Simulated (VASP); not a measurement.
# ZnBi3: single point with PBE

The system is ZnBi3.

```
Bi Zn
1.0
     4.87316    0.00000    0.00000
     0.00000    4.87316    0.00000
     0.00000    0.00000    4.87316
Bi Zn
3 1
Direct
  0.50127 0.50343 0.00775
  0.50217 0.99007 0.50443
  0.99079 0.50316 0.49957
  0.99911 0.00130 0.99692
```

```
Program             : VASP 6.6.1
Task                : single point
Functional          : PBE
Potentials or basis : VASP PAW PBE potentials, release 64 (Bi_d, Zn)
Cutoff              : 500 eV
k mesh              : 4 × 4 × 4
Occupations         : gaussian, width 0.1 eV
Spin                : no spin polarisation
```

```
Pressure               : 0.7 GPa
Largest force          : 0.157 eV/Å
Band gap on the k mesh : zero (an odd number of electrons rules out a gap without spin polarisation)
```

Forces on the atoms (eV/Å):
```
Bi  -0.078 -0.082 -0.044
Bi  -0.070  0.133  0.045
Bi   0.114 -0.088 -0.002
Zn   0.034  0.037  0.001
```

Levels at points of the mesh, in eV from the Fermi level:
```tsv
k point	band 26	band 27	band 28	band 29	band 30	band 31
(0.00, 0.00, 0.00)	-3.81	-2.21	0.97	0.98	0.99	2.33
(0.50, 0.00, 0.00)	-2.51	-1.30	-1.29	-0.50	-0.46	2.53
(0.00, 0.50, 0.00)	-2.52	-1.29	-1.29	-0.50	-0.47	2.53
(0.00, 0.00, 0.50)	-2.50	-1.31	-1.30	-0.50	-0.47	2.53
(0.50, 0.50, 0.00)	-1.25	-1.25	-1.01	-0.53	-0.45	0.47
(0.00, 0.50, 0.50)	-1.26	-1.26	-0.98	-0.53	-0.45	0.47
(0.50, 0.00, 0.50)	-1.27	-1.27	-0.95	-0.52	-0.47	0.47
(0.50, 0.50, 0.50)	-4.31	-4.31	-2.90	3.94	3.95	4.32
```

Run time: 110 s on 1 thread of Intel(R) Xeon(R) Processor (Emerald Rapids) (shared host), peak memory 0.27 GiB.

Caveat: spin-orbit coupling is left out, which moves the levels of the heavy elements.
